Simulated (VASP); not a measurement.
# Ge (Fd-3m) in VASP: further runs, part 2 of 2

VASP 6.6.1. The steps go on from the part before.

### Step 4. Electric field gradients, r2SCAN

POSCAR reads:

```
Ge
1.0
    0.0000000000      2.8809982239      2.8809982239
    2.8809982239      0.0000000000      2.8809982239
    2.8809982239      2.8809982239      0.0000000000
Ge
2
Direct
    0.0000000000      0.0000000000      0.0000000000
    0.2500000000      0.2500000000      0.2500000000
```

INCAR.step1 reads:

```
PREC = Accurate
ENCUT = 450
ISMEAR = -5
SIGMA = 0.1
LREAL = False
LASPH = True
NELM = 120
NBANDS = 21
GGA = PE
ALGO = Normal
EDIFF = 1E-5
LWAVE = True
LCHARG = False
GGA_COMPAT = False
```

INCAR.step2 reads:

```
PREC = Accurate
ENCUT = 450
EDIFF = 1E-8
ISMEAR = -5
SIGMA = 0.1
LREAL = False
LASPH = True
NELM = 120
ALGO = Normal
ISIF = 2
LWAVE = False
LCHARG = False
METAGGA = R2SCAN
LMIXTAU = True
LEFG = True
NBANDS = 21
ISTART = 1
GGA_COMPAT = False
```

KPOINTS reads:

```
regular mesh
0
Gamma
  11 11 11
```

Potentials or basis: VASP PAW PBE potentials, release 64 (Ge_d).

Started as:

```bash
> cat potpaw_PBE.64/Ge_d/POTCAR > POTCAR
> cp INCAR.step1 INCAR
> mpirun -np 1 vasp_std > vasp.out
> cp INCAR.step2 INCAR
> mpirun -np 1 vasp_std > vasp.out
```

OUTCAR:

```text
PREC = Accurate
   ENCUT = 450
   EDIFF = 1E-8
   ISMEAR = -5
   LREAL = False
   LASPH = True
   NELM = 120
   ISIF = 2
   METAGGA = R2SCAN
   ISTART = 1

 ion  position               nearest neighbor table
   1  0.000  0.000  0.000-   2 2.50   2 2.50   2 2.50   2 2.50
   2  0.250  0.250  0.250-   1 2.50   1 2.50   1 2.50   1 2.50

  LATTYP: Found a face centered cubic cell.
 ALAT       =     5.7619964478

  Lattice vectors:

 A1 = (   0.0000000000,   2.8809982239,   2.8809982239)
 A2 = (   2.8809982239,   0.0000000000,   2.8809982239)
 A3 = (   2.8809982239,   2.8809982239,   0.0000000000)

Analysis of symmetry for initial positions (statically):
=====================================================================
 Subroutine PRICEL returns:
 Original cell was already a primitive cell.

 Routine SETGRP: Setting up the symmetry group for a
 face centered cubic supercell.

 Subroutine GETGRP returns: Found 48 space group operations
 (whereof 24 operations were pure point group operations)
 out of a pool of 48 trial point group operations.

The static configuration has the point symmetry T_d .
 The point group associated with its full space group is O_h .

Analysis of symmetry for dynamics (positions and initial velocities):
=====================================================================
 Subroutine PRICEL returns:
 Original cell was already a primitive cell.

 Routine SETGRP: Setting up the symmetry group for a
 face centered cubic supercell.

 Subroutine GETGRP returns: Found 48 space group operations
 (whereof 24 operations were pure point group operations)
 out of a pool of 48 trial point group operations.

[... 160 lines left out ...]
      1     -21.1463      2.00000
      2     -21.1463      2.00000
      3     -21.1463      2.00000
      4     -21.1109      2.00000
      5     -21.1109      2.00000
      6     -20.9221      2.00000
[... 565 lines left out ...]
     20      14.2831      0.00000
     21      14.3971      0.00000

 [... further k-points ...]

------------------------ aborting loop because EDIFF is reached ----------------------------------------

  FORCE on cell =-STRESS in cart. coord.  units (eV):
  Direction    XX          YY          ZZ          XY          YZ          ZX
  --------------------------------------------------------------------------------------
  -------------------------------------------------------------------------------------
  Total       -0.9258087     -0.9258087     -0.9258087      0.0000000      0.0000000      0.0000000
  in kB      -31.0150790    -31.0150790    -31.0150790      0.0000000      0.0000000      0.0000000
  external PRESSURE =     -31.0150790 kB  Pullay stress =       0.0000000 kB

 VOLUME and BASIS-vectors are now :
 -----------------------------------------------------------------------------
  energy-cutoff  :      450.00
  volume of cell :       47.83
      direct lattice vectors                 reciprocal lattice vectors
     0.000000000  2.880998224  2.880998224    -0.173550957  0.173550957  0.173550957
     2.880998224  0.000000000  2.880998224     0.173550957 -0.173550957  0.173550957
     2.880998224  2.880998224  0.000000000     0.173550957  0.173550957 -0.173550957

 POSITION                                       TOTAL-FORCE (eV/Angst)
 -----------------------------------------------------------------------------------
      0.00000      0.00000      0.00000         0.000000      0.000000      0.000000
      1.44050      1.44050      1.44050        -0.000000     -0.000000     -0.000000
 -----------------------------------------------------------------------------------
    total drift:                                0.000000      0.000000      0.000000

  FREE ENERGIE OF THE ION-ELECTRON SYSTEM (eV)
  ---------------------------------------------------
  free  energy   TOTEN  =       -27.7207499545 eV

  energy  without entropy=      -27.7207499545  energy(sigma->0) =      -27.72074995

 Electric field gradients (V/A^2)
---------------------------------------------------------------------
 ion       V_xx      V_yy      V_zz      V_xy      V_xz      V_yz
---------------------------------------------------------------------
   1       0.000     0.000    -0.000    -0.005    -0.005    -0.005
   2       0.000     0.000    -0.000    -0.005    -0.005    -0.005
---------------------------------------------------------------------

 Electric field gradients after diagonalization (V/A^2)
 (convention: |V_zz| > |V_xx| > |V_yy|)
----------------------------------------------------------------------
 ion       V_xx      V_yy      V_zz     asymmetry (V_yy - V_xx)/ V_zz
----------------------------------------------------------------------
   1       0.005     0.005    -0.011       0.000
   2       0.005     0.005    -0.011       0.000
----------------------------------------------------------------------

           NMR quadrupolar parameters

 Cq : quadrupolar parameter    Cq=e*Q*V_zz/h
 eta: asymmetry parameters     (V_yy - V_xx)/ V_zz
 Q  : nuclear electric quadrupole moment in mb (millibarn)
----------------------------------------------------------------------
 ion       Cq(MHz)       eta       Q (mb)
----------------------------------------------------------------------
   1      -0.000       0.000       1.000
   2      -0.000       0.000       1.000
----------------------------------------------------------------------
```

OUTCAR.step1:

```text
PREC = Accurate
   ENCUT = 450
   ISMEAR = -5
   LREAL = False
   LASPH = True
[... 801 lines left out ...]
      0.00000      0.00000      0.00000        -0.000000     -0.000000     -0.000000
      1.44050      1.44050      1.44050         0.000000      0.000000      0.000000
 -----------------------------------------------------------------------------------
    total drift:                                0.000000      0.000000      0.000000

  FREE ENERGIE OF THE ION-ELECTRON SYSTEM (eV)
  ---------------------------------------------------
  free  energy   TOTEN  =        -9.0340558376 eV

  energy  without entropy=       -9.0340558376  energy(sigma->0) =       -9.03405584
```

Wall time 2.4 min (1 thread of Intel Xeon 8481C, shared host); peak memory 0.19 GiB.

What came out:

```yaml
Free_energy: -27.7207 eV
Pressure: -3.1 GPa
Band_gap_on_the_k_mesh: zero (filled and empty bands touch)
Largest_electric_field_gradient_by_atom: under 0.05 V/Å² on every atom
```

Caveat: the cell stands under tension; semilocal functionals underestimate gaps, and a narrow one can read as zero; the PAW data sets were made with another functional, which shifts forces and pressure a little; tetrahedron occupations give inexact forces and stress in metals.

### Step 5. The runs side by side

| level | potentials or basis | cell | cutoff (eV) | smearing | gap on the mesh (eV) | pressure (GPa) |
| --- | --- | --- | --- | --- | --- | --- |
| LDA | VASP PAW LDA potentials, release 64 (Ge_d) | a = 4.074 Å, angles 60.0°, 2 atoms | 410 | fermi-dirac 0.05 eV | none | -4.7 |
| PBEsol | VASP PAW PBE potentials, release 64 (Ge_d) | a = 4.128 Å, angles 60.0°, 2 atoms | 410 | fermi-dirac 0.05 eV | none | -5.0 |
| r2SCAN | VASP PAW PBE potentials, release 64 (Ge_d) | a = 4.074 Å, angles 60.0°, 2 atoms | 450 | tetrahedron | none | -3.1 |

Alike in all rows: task electric field gradients; no spin polarisation; k mesh 11 × 11 × 11.

Caveats: the cell stands under tension; semilocal functionals underestimate gaps, and a narrow one can read as zero; the PAW data sets were made with another functional, which shifts forces and pressure a little (at least some runs); tetrahedron occupations give inexact forces and stress in metals (at least some runs).

Total energies depend on the potentials used, so only differences within one code and one set of settings carry meaning.
